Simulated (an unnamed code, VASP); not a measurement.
**One calculation of Si3N4, two programs**

The input POSCAR:

```
Si3N4
1.0
   -3.2373500000      3.2373500000      3.2373500000
    3.2373500000     -3.2373500000      3.2373500000
    3.2373500000      3.2373500000     -3.2373500000
Si N
6 8
Direct
    0.2500000000      0.1250000000      0.8750000000
    0.8750000000      0.2500000000      0.1250000000
    0.7500000000      0.3750000000      0.6250000000
    0.6250000000      0.7500000000      0.3750000000
    0.1250000000      0.8750000000      0.2500000000
    0.3750000000      0.6250000000      0.7500000000
    0.5628000000      0.5628000000      0.5628000000
    0.4372000000      0.5000000000      0.0000000000
    0.5000000000      0.0000000000      0.9372000000
    0.0000000000      0.4372000000      0.5000000000
    0.9372000000      0.5000000000      0.0000000000
    0.0628000000      0.0628000000      0.0628000000
    0.0000000000      0.9372000000      0.5000000000
    0.5000000000      0.0000000000      0.4372000000
```

The input INCAR.step1:

```
  PREC = Accurate
  ENCUT = 520
  ISMEAR = 0
  SIGMA = 0.02
  LREAL = False
  LASPH = True
  NELM = 80
  NBANDS = 45
  GGA = PE
  ALGO = Normal
  EDIFF = 1E-4
  LWAVE = True
  LCHARG = False
```

The input INCAR.step2:

```
  PREC = Accurate
  ENCUT = 520
  EDIFF = 1E-6
  ISMEAR = 0
  SIGMA = 0.02
  LREAL = False
  LASPH = True
  NELM = 80
  ALGO = Normal
  ISIF = 2
  LWAVE = False
  LCHARG = False
  METAGGA = R2SCAN
  LMIXTAU = True
  NBANDS = 45
  ISTART = 1
```

File KPOINTS:

```
regular mesh
0
Gamma
  6 6 6
```

Input for the unnamed code:

```yaml
crystal:
  lattice:
    - [-3.23735, 3.23735, 3.23735]
    - [3.23735, -3.23735, 3.23735]
    - [3.23735, 3.23735, -3.23735]
  atoms:
    - { symbol: Si, position: [0.25, 0.125, 0.875] }
    - { symbol: Si, position: [0.875, 0.25, 0.125] }
    - { symbol: Si, position: [0.75, 0.375, 0.625] }
    - { symbol: Si, position: [0.625, 0.75, 0.375] }
    - { symbol: Si, position: [0.125, 0.875, 0.25] }
    - { symbol: Si, position: [0.375, 0.625, 0.75] }
    - { symbol: "N", position: [0.5628, 0.5628, 0.5628] }
    - { symbol: "N", position: [0.4372, 0.5, 0.0] }
    - { symbol: "N", position: [0.5, 0.0, 0.9372] }
    - { symbol: "N", position: [0.0, 0.4372, 0.5] }
    - { symbol: "N", position: [0.9372, 0.5, 0.0] }
    - { symbol: "N", position: [0.0628, 0.0628, 0.0628] }
    - { symbol: "N", position: [0.0, 0.9372, 0.5] }
    - { symbol: "N", position: [0.5, 0.0, 0.4372] }
basis:
  ecutwfc: 500
kpoints:
  mp_grid: { grid: [6, 6, 6] }
hamiltonian:
  xc: r2scan
scf:
  occupations: { method: gaussian, width: 0.02 }
output:
  forces: true
  stress: true
  eigenvalues: true
  populations: true
```

Alike in both runs: task single point; functional r2SCAN; k mesh 6 × 6 × 6; occupations gaussian, width 0.02 eV; no spin polarisation.

```csv
,VASP,unnamed code
version,VASP 6.6.1,unnamed code
potentials or method,"VASP PAW PBE potentials, release 64 (Si, N)","scalar-relativistic, plane waves, PAW"
plane-wave cutoff (eV),520,500
valence electrons in the cell,64,64
```

The unnamed code gave:

- gap on the k mesh at the Fermi level (eV): 4.69
- least direct gap on the mesh (eV): 4.87
- pressure (GPa): -4.1
- rms of the force components (eV/Å): 0.012

Problem. Which values does VASP return?

Solution. gap on the k mesh at the Fermi level (eV): 4.69; least direct gap on the mesh (eV): 4.87; pressure (GPa): -4.2; rms of the force components (eV/Å): 0.013.

VASP's potentials were made for PBE, not for r2SCAN. Atom by atom the forces differ by 0.001 eV/Å (rms over components). With one functional, cell and mesh, what is left measures potentials, basis and numerics.

Run times:

|  | unnamed code | VASP |
| --- | --- | --- |
| wall time | 13 s | not given |
| run on | 4 threads | 1 core |
| processor | Intel Xeon at 2.5 GHz (Skylake/Cascade Lake) | AMD EPYC 9755 |
| launch command | `dft run input.yaml --threads 4 --pin off --max-ram 10240MiB --backend cpu --events-out ev --progress --plain --runs-dir out` | `mpirun -np 1 vasp_std > vasp.out` |

Each time is that of a single run on a shared host, so it is rough. A time includes anything else that the run computed. The unnamed code was a development build.
